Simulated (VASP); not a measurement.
# RaB in VASP: further runs

Runs on RaB. Level: PBE. Tasks: single point.

Everything below comes from runs of VASP 6.6.1. Logs are shortened: lines on timing, memory, paths and dates and some standing lists are left out, and cuts for length are marked.

**1. The cell of the first run**

It takes space group Cm (No. 8, monoclinic). Conventional cell: a = 7.549 Å, b = 4.358 Å, c = 3.794 Å, α = 90.00°, β = 91.15°, γ = 90.00°. Ra (site symmetry m) has 6 B at 3.12 to 3.18 Å and 2 Ra at 3.79 Å within 4.1 Å. Within 4.1 Å of B (site symmetry m) lie 6 Ra at 3.12 to 3.18 Å and 2 B at 3.79 Å.

**2. Single point, PBE**

INCAR

```
PREC = Accurate
ENCUT = 500
EDIFF = 1E-6
ISMEAR = 0
SIGMA = 0.05
LREAL = F
LASPH = T
NELM = 120
ALGO = Normal
ISIF = 2
LWAVE = F
LCHARG = F
GGA = PE
NBANDS = 14
GGA_COMPAT = F
```

KPOINTS

```
Automatic mesh
0
Gamma
  10 10 10
```

POSCAR

```
RaB
1.0
    4.3582988061      0.0000000000      0.0000000000
   -2.1791494031      3.7743974834     -0.0377439748
    0.0000000000     -0.0379343884      3.7934388381
Ra B
1 1
Direct
    0.0000000000      0.0000000000      0.0000000000
    0.6666666667      0.3333333333      0.5000000000
```

Potentials or basis: VASP PAW PBE potentials, release 64 (Ra_sv, B).

The run is started by

```
cat potpaw_PBE.64/Ra_sv/POTCAR potpaw_PBE.64/B/POTCAR > POTCAR
mpirun -np 1 vasp_std > vasp.out
```

OUTCAR:

```text
PREC = Accurate
   ENCUT = 500
   EDIFF = 1E-6
   ISMEAR = 0
   LREAL = F
   LASPH = T
   NELM = 120
   ISIF = 2
   GGA = PE

 ion  position               nearest neighbor table
   1  0.000  0.000  0.000-
   2  0.667  0.333  0.500-

  LATTYP: Found a base centered monoclinic cell.
 ALAT       =     7.5491723971
 B/A-ratio  =     0.5773214038
 C/A-ratio  =     0.5025224363
 COS(beta)  =    -0.0199980002

  Lattice vectors:

 A1 = (   2.1791494030,   3.7743974834,  -0.0377439748)
 A2 = (  -2.1791494031,   3.7743974834,  -0.0377439748)
 A3 = (   0.0000000000,  -0.0379343884,   3.7934388381)

Analysis of symmetry for initial positions (statically):
=====================================================================
 Subroutine PRICEL returns:
 Original cell was already a primitive cell.

 Routine SETGRP: Setting up the symmetry group for a
 base centered monoclinic supercell.

 Subroutine GETGRP returns: Found  2 space group operations
 (whereof  2 operations were pure point group operations)
 out of a pool of  4 trial point group operations.

The static configuration has the point symmetry C_1h.

Analysis of symmetry for dynamics (positions and initial velocities):
=====================================================================
 Subroutine PRICEL returns:
 Original cell was already a primitive cell.

 Routine SETGRP: Setting up the symmetry group for a
 base centered monoclinic supercell.

 Subroutine GETGRP returns: Found  2 space group operations
 (whereof  2 operations were pure point group operations)
 out of a pool of  4 trial point group operations.

The dynamic configuration has the point symmetry C_1h.

 Subroutine INISYM returns: Found  2 space group operations
 (whereof  2 operations are pure point group operations),
 and found     1 'primitive' translations

----------------------------------------------------------------------------------------

                                     Primitive cell

  volume of cell :      62.3956

  direct lattice vectors                    reciprocal lattice vectors
     4.358298806  0.000000000  0.000000000     0.229447324  0.132484723  0.001324847
    -2.179149403  3.774397483 -0.037743975     0.000000000  0.264969446  0.002649694
     0.000000000 -0.037934388  3.793438838     0.000000000  0.002636394  0.263639419

  length of vectors
     4.358298806  4.358462239  3.793628505     0.264952886  0.264982694  0.263652600

  position of ions in fractional coordinates (direct lattice)
     0.000000000  0.000000000  0.000000000
[... 89 lines left out ...]
   NELECT =      13.0000    total number of electrons
   NUPDOWN=      -1.0000    fix difference up-down
   EMIN   =  10.00;   EMAX   =-10.00  energy-range for DOS
   EFERMI =   0.00;   METHOD = LEGACY
   ISMEAR =     0;   SIGMA  =   0.05  broadening in eV -4-tet -1-fermi 0-gaus
   EFERMI_NEDOS =   21; number of points for ismear=-14 and -15
   IALGO  =     38    algorithm
   IMIX   =      4    mixing-type and parameters
     AMIX     =   0.40;   BMIX     =  1.00
     AMIX_MAG =   1.60;   BMIX_MAG =  1.00
  volume/ion in A,a.u.               =      31.20       210.53
  Fermi-wavevector in a.u.,A,eV,Ry     =   0.970520  1.834017 12.815453  0.941909
  Thomas-Fermi vector in A             =   2.100662
   LORBIT       =      0    0 simple, 1 ext, 2 COOP (PROOUT), +10 PAW based schemes
   GGA     = PE    functional components
   LHFCALC =     F    Hartree Fock is set to
   AEXX    =    0.0000 exact exchange contribution
   IVDW    =     0    specifies the selected vdW correction
   LEPSILON=     F    determine dielectric tensor
   LRPA    =     F    only Hartree local field effects (RPA)
 non-spin polarized calculation
 Gauss-broadening in eV      SIGMA  =   0.05
  energy-cutoff  :      500.00
  volume of cell :       62.40
 maximum number of plane-waves:      1606
   NGX = 15   NGY = 15   NGZ = 13

 number of electron      12.9999999 magnetization

 Free energy of the ion-electron system (eV)
  ---------------------------------------------------
  ext. energy  EPLUGINS =         0.00000000
  ---------------------------------------------------
  free energy    TOTEN  =        -5.38388708 eV

  energy without entropy =       -5.38122483  energy(sigma->0) =       -5.38255596

 E-fermi :   3.3551     XC(G=0):  -8.8789

 val. band max:        3.3549400848   @ k =   0.2000   0.1000   0.2000
 cond. band min:       3.3552599050   @ k =   0.1000   0.1000   0.3000
 fundamental gap:      0.0003198202
 Fermi energy:         3.3551180028

 k-point     1 :       0.0000    0.0000    0.0000
  band No.  band energies     occupation
      1     -26.2424      2.00000
      2      -7.7693      2.00000
      3      -7.7686      2.00000
      4      -7.4517      2.00000
      5      -3.1119      2.00000
      6       3.3917      0.30059
      7       3.3925      0.28985
      8       4.5288      0.00000
      9       5.1320      0.00000
     10       6.1049      0.00000
     11       8.9445      0.00000
     12       8.9502      0.00000
     13      10.6348      0.00000
     14      10.6912      0.00000
[... 377 lines left out ...]
      1     -26.2093      2.00000
      2      -8.5819      2.00000
      3      -7.9927      2.00000
      4      -7.3513      2.00000
      5      -1.8217      2.00000
      6       2.0633      2.00000
      7       4.0376      0.00000
      8       4.3237      0.00000
      9       5.1179      0.00000
     10       7.4495      0.00000
     11       9.3945      0.00000
     12       9.4747      0.00000
     13       9.5831      0.00000
     14      10.8263      0.00000

 [... further k-points ...]

------------------------ aborting loop because EDIFF is reached ----------------------------------------

  FORCE on cell =-STRESS in cart. coord.  units (eV):
  Direction    XX          YY          ZZ          XY          YZ          ZX
  --------------------------------------------------------------------------------------
  -------------------------------------------------------------------------------------
  Total        0.0230961      0.0296832      0.0331912     -0.0000000      0.1081783     -0.0000000
  in kB        0.5930549      0.7621972      0.8522729     -0.0000000      2.7777711     -0.0000000
  external PRESSURE =       0.7358417 kB  Pullay stress =       0.0000000 kB

 VOLUME and BASIS-vectors are now :
 -----------------------------------------------------------------------------
  energy-cutoff  :      500.00
  volume of cell :       62.40
      direct lattice vectors                 reciprocal lattice vectors
     4.358298806  0.000000000  0.000000000     0.229447324  0.132484723  0.001324847
    -2.179149403  3.774397483 -0.037743975     0.000000000  0.264969446  0.002649694
     0.000000000 -0.037934388  3.793438838     0.000000000  0.002636394  0.263639419

 POSITION                                       TOTAL-FORCE (eV/Angst)
 -----------------------------------------------------------------------------------
      0.00000      0.00000      0.00000        -0.000000      0.001734      0.000002
      2.17915      1.23917      1.88414         0.000000     -0.001734     -0.000002
 -----------------------------------------------------------------------------------
    total drift:                               -0.000000     -0.000037     -0.000018

  FREE ENERGIE OF THE ION-ELECTRON SYSTEM (eV)
  ---------------------------------------------------
  free  energy   TOTEN  =        -5.3838870796 eV

  energy  without entropy=       -5.3812248312  energy(sigma->0) =       -5.38255596
```

Run time: 4.1 min. Hardware: 1 thread of Intel Xeon 8259CL, shared host; peak memory 0.42 GiB.

Results:

| Property | Result |
| --- | --- |
| Free energy | -5.3839 eV |
| Pressure | 0.1 GPa |
| Band gap on the k mesh | zero (an odd number of electrons rules out a gap without spin polarisation) |

Levels at points of the mesh, in eV from the Fermi level:
| k point | band 2 | band 3 | band 4 | band 5 | band 6 | band 7 | band 8 | band 9 | band 10 | band 11 |
| --- | --- | --- | --- | --- | --- | --- | --- | --- | --- | --- |
| (0.00, 0.00, 0.00) | -11.12 | -11.12 | -10.81 | -6.47 | 0.04 | 0.04 | 1.17 | 1.78 | 2.75 | 5.59 |
| (0.50, 0.00, 0.00) | -12.12 | -11.34 | -10.68 | -4.99 | -1.42 | 0.82 | 0.99 | 1.37 | 5.19 | 6.14 |
| (0.00, 0.50, 0.00) | -12.12 | -11.34 | -10.68 | -4.98 | -1.41 | 0.81 | 0.99 | 1.37 | 5.20 | 6.15 |
| (0.00, 0.00, 0.50) | -12.55 | -10.91 | -10.91 | -4.27 | -2.17 | 0.34 | 0.34 | 3.68 | 3.69 | 4.21 |
| (0.50, 0.00, 0.50) | -12.25 | -11.70 | -11.09 | -5.40 | -0.87 | -0.48 | -0.19 | 3.42 | 5.27 | 7.29 |
| (0.00, 0.50, 0.50) | -12.25 | -11.70 | -11.09 | -5.40 | -0.87 | -0.49 | -0.20 | 3.42 | 5.27 | 7.28 |

Caveat: spin-orbit coupling is left out, which moves the levels of the heavy elements; an odd number of electrons without spin polarisation forces a metal; a magnetic or distorted state may lie lower.

**3. Single point, PBE (atoms moved at random and the cell strained at random)**

INCAR

```
PREC = Accurate ; ENCUT = 500
EDIFF = 1E-6 ; ISMEAR = 0
SIGMA = 0.05 ; LREAL = False
LASPH = True ; NELM = 120
ALGO = Normal ; ISIF = 2
LWAVE = False ; LCHARG = False
GGA = PE ; NBANDS = 14
GGA_COMPAT = False
```

KPOINTS

```
regular mesh
0
Gamma
  10 10 10
```

POSCAR

```
RaB
1.0
    4.3650114914     -0.0079579831      0.0234383255
   -2.1893975613      3.7548919982     -0.0105837697
    0.0204005871      0.0011411210      3.7813917582
Ra B
1 1
Direct
    0.0072241594     -0.0006257934     -0.0026808253
    0.6594425073      0.3339591267      0.5026808253
```

Potentials or basis: VASP PAW PBE potentials, release 64 (Ra_sv, B).

The run is started by

```
cat potpaw_PBE.64/Ra_sv/POTCAR potpaw_PBE.64/B/POTCAR > POTCAR
mpirun -np 1 vasp_std > vasp.out
```

Wall time 7.5 min (1 thread of Intel Xeon 8259CL, shared host); peak memory 0.62 GiB.

It converged, with:

| Quantity | Value |
| --- | --- |
| Free energy | -5.3781 eV |
| Pressure | 0.3 GPa |
| Largest force | 0.165 eV/Å |
| Band gap on the k mesh | zero (an odd number of electrons rules out a gap without spin polarisation) |

Forces on the atoms (eV/Å):
```
Ra  -0.154  0.016  0.057
B    0.154 -0.016 -0.057
```

Stress tensor (GPa, compression positive):
```
 0.24  0.41 -0.18
 0.41  0.37 -0.02
-0.18 -0.02  0.33
```

Levels at points of the mesh, in eV from the Fermi level:
```csv
k point,band 4,band 5,band 6,band 7,band 8,band 9
"(0.00, 0.00, 0.00)",-10.78,-6.47,-0.03,0.10,1.17,1.81
"(0.50, 0.00, 0.00)",-10.65,-4.90,-1.47,0.78,0.97,1.40
"(0.00, 0.50, 0.00)",-10.65,-4.96,-1.40,0.82,0.91,1.46
"(0.50, 0.50, 0.00)",-10.66,-5.06,-1.35,0.88,0.99,1.40
"(0.00, 0.00, 0.50)",-10.88,-4.24,-2.17,0.23,0.45,3.63
"(0.50, 0.00, 0.50)",-11.06,-5.46,-0.80,-0.44,-0.09,3.38
"(0.00, 0.50, 0.50)",-11.07,-5.41,-0.87,-0.51,-0.19,3.48
"(0.50, 0.50, 0.50)",-11.05,-5.33,-0.94,-0.53,-0.27,3.51
```

Caveat: the cell differs from its parent crystal (atoms moved at random and the cell strained at random); spin-orbit coupling is left out, which moves the levels of the heavy elements; an odd number of electrons without spin polarisation forces a metal; a magnetic or distorted state may lie lower.

**4. Single point, PBE (atoms moved at random and the cell strained at random)**

INCAR

```
PREC = Accurate
ENCUT = 500
EDIFF = 1E-6
ISMEAR = 0
SIGMA = 0.05
LREAL = False
LASPH = True
NELM = 120
ALGO = Normal
ISIF = 2
LWAVE = False
LCHARG = False
GGA = PE
NBANDS = 14
GGA_COMPAT = False
```

KPOINTS is that of step 3.

POSCAR

```
RaB
1.0
    4.3299521754      0.0007286467      0.0136766794
   -2.1643450612      3.8465883932     -0.0183888874
    0.0119041051     -0.0116088187      3.8092453509
Ra B
1 1
Direct
   -0.0075306996     -0.0037735233     -0.0066179189
    0.6741973662      0.3371068566      0.5066179189
```

The run is started by

```
cat potpaw_PBE.64/Ra_sv/POTCAR potpaw_PBE.64/B/POTCAR > POTCAR
mpirun -np 1 vasp_std > vasp.out
```

It took 8 min on 1 thread of Intel Xeon 8259CL, shared host; peak memory 0.62 GiB.

It converged, with:

```
Free energy            : -5.3787 eV
Pressure               : -0.3 GPa
Largest force          : 0.146 eV/Å
Band gap on the k mesh : zero (an odd number of electrons rules out a gap without spin polarisation)
```

Forces on the atoms (eV/Å):
```
Ra   0.092  0.010  0.113
B   -0.092 -0.010 -0.113
```

Stress tensor (GPa, compression positive):
```
-0.36 -0.28 -0.05
-0.28 -0.37  0.07
-0.05  0.07 -0.25
```

Levels at points of the mesh, in eV from the Fermi level:
| k point | band 3 | band 4 | band 5 | band 6 | band 7 | band 8 | band 9 | band 10 |
| --- | --- | --- | --- | --- | --- | --- | --- | --- |
| (0.00, 0.00, 0.00) | -11.14 | -10.84 | -6.43 | -0.02 | 0.11 | 1.15 | 1.80 | 2.70 |
| (0.50, 0.00, 0.00) | -11.37 | -10.73 | -5.06 | -1.34 | 0.88 | 0.95 | 1.39 | 5.19 |
| (0.00, 0.50, 0.00) | -11.33 | -10.73 | -4.97 | -1.47 | 0.82 | 0.96 | 1.42 | 5.08 |
| (0.50, 0.50, 0.00) | -11.37 | -10.72 | -4.95 | -1.43 | 0.79 | 0.91 | 1.44 | 5.08 |
| (0.00, 0.00, 0.50) | -10.96 | -10.94 | -4.31 | -2.14 | 0.24 | 0.46 | 3.52 | 3.79 |
| (0.50, 0.00, 0.50) | -11.70 | -11.13 | -5.31 | -0.94 | -0.56 | -0.30 | 3.48 | 5.24 |
| (0.00, 0.50, 0.50) | -11.68 | -11.09 | -5.40 | -0.81 | -0.35 | -0.10 | 3.23 | 5.17 |
| (0.50, 0.50, 0.50) | -11.71 | -11.13 | -5.40 | -0.83 | -0.48 | -0.16 | 3.37 | 5.15 |

Caveat: the cell differs from its parent crystal (atoms moved at random and the cell strained at random); spin-orbit coupling is left out, which moves the levels of the heavy elements; an odd number of electrons without spin polarisation forces a metal; a magnetic or distorted state may lie lower.

**5. The runs side by side**

```tsv
cell	gap on the mesh (eV)	pressure (GPa)	largest force (eV/Å)
a = 4.358, b = 4.358, c = 3.794 Å, angles 91.0, 90.0, 120.0°, 2 atoms, atomic positions A	none	0.1	-
a = 4.365, b = 4.347, c = 3.781 Å, angles 90.3, 89.4, 120.4°, 2 atoms, atomic positions B	none	0.3	0.16
a = 4.330, b = 4.414, c = 3.809 Å, angles 90.5, 89.6, 119.4°, 2 atoms, atomic positions C	none	-0.3	0.15
```

Alike in all rows: task single point; level PBE; potentials or basis VASP PAW PBE potentials, release 64 (Ra_sv, B); no spin polarisation; k mesh 10 × 10 × 10; cutoff (eV) 500; smearing gaussian 0.05 eV.

Caveats: spin-orbit coupling is left out, which moves the levels of the heavy elements; an odd number of electrons without spin polarisation forces a metal; a magnetic or distorted state may lie lower.

Absolute energies hang on the potentials; compare differences alone.
